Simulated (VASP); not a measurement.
Wanted: the native input for a VASP 6.6.1 run.

| Property | Result |
| --- | --- |
| Task | single point |
| Functional | r2SCAN |
| Potentials or basis | VASP PAW PBE potentials, release 64 (P) |
| Cutoff | 520 eV |
| k mesh | 5 × 5 × 5 |
| Occupations | fermi-dirac, width 0.1 eV |
| Spin | no spin polarisation |
| Dipole correction | no |
| Further INCAR settings | ALGO = Normal; EDIFF = 1e-07; NBANDS = 30 |

Crystal: P.

```
P
1.0
     4.91215    0.00000    0.00000
     0.00000    4.91215    0.00000
     0.00000    0.00000    4.91215
P
8
Direct
  0.00000 0.00000 0.00000
  0.50000 0.50000 0.50000
  0.25000 0.00000 0.50000
  0.75000 0.00000 0.50000
  0.50000 0.25000 0.00000
  0.50000 0.75000 0.00000
  0.00000 0.50000 0.25000
  0.00000 0.50000 0.75000
```

These files were run (other wordings do the same):

POSCAR

```
P
1.0
    4.9121531921      0.0000000000      0.0000000000
    0.0000000000      4.9121531921      0.0000000000
    0.0000000000      0.0000000000      4.9121531921
P
8
Direct
    0.0000000000      1.0000000000      1.0000000000
    0.5000000000      0.5000000000      0.5000000000
    0.2500000000      0.0000000000      0.5000000000
    0.7500000000      0.0000000000      0.5000000000
    0.5000000000      0.2500000000      0.0000000000
    0.5000000000      0.7500000000      1.0000000000
    1.0000000000      0.5000000000      0.2500000000
    1.0000000000      0.5000000000      0.7500000000
```

INCAR.step1

```
PREC = Accurate
ENCUT = 520
ISMEAR = -1
SIGMA = 0.1
LREAL = F
LASPH = T
NELM = 80
NBANDS = 30
GGA = PE
ALGO = Normal
EDIFF = 1E-4
LWAVE = T
LCHARG = F
```

INCAR.step2

```
PREC = Accurate
ENCUT = 520
EDIFF = 1E-7
ISMEAR = -1
SIGMA = 0.1
LREAL = F
LASPH = T
NELM = 80
ALGO = Normal
ISIF = 2
LWAVE = F
LCHARG = T
METAGGA = R2SCAN
LMIXTAU = T
LELF = T
LVHAR = T
NBANDS = 30
ISTART = 1
```

KPOINTS

```
Automatic mesh
0
Gamma
  5 5 5
```

Potentials or basis: VASP PAW PBE potentials, release 64 (P).

Command:

```console
$ cat potpaw_PBE.64/P/POTCAR > POTCAR
$ cp INCAR.step1 INCAR
$ mpirun -np 1 vasp_std > vasp.out
$ cp INCAR.step2 INCAR
$ mpirun -np 1 vasp_std > vasp.out
```

It gave:

```json
{
  "Pressure": "-0.1 GPa",
  "Band gap on the k mesh": "zero (bands 20 and 21 overlap by 0.64 eV)"
}
```

Caveat: the PAW data sets were made with another functional, which shifts forces and pressure a little.

Wall time 95 s on 1 thread of Intel(R) Xeon(R) Platinum 8559C (Emerald Rapids) (shared host), peak memory 0.25 GiB.
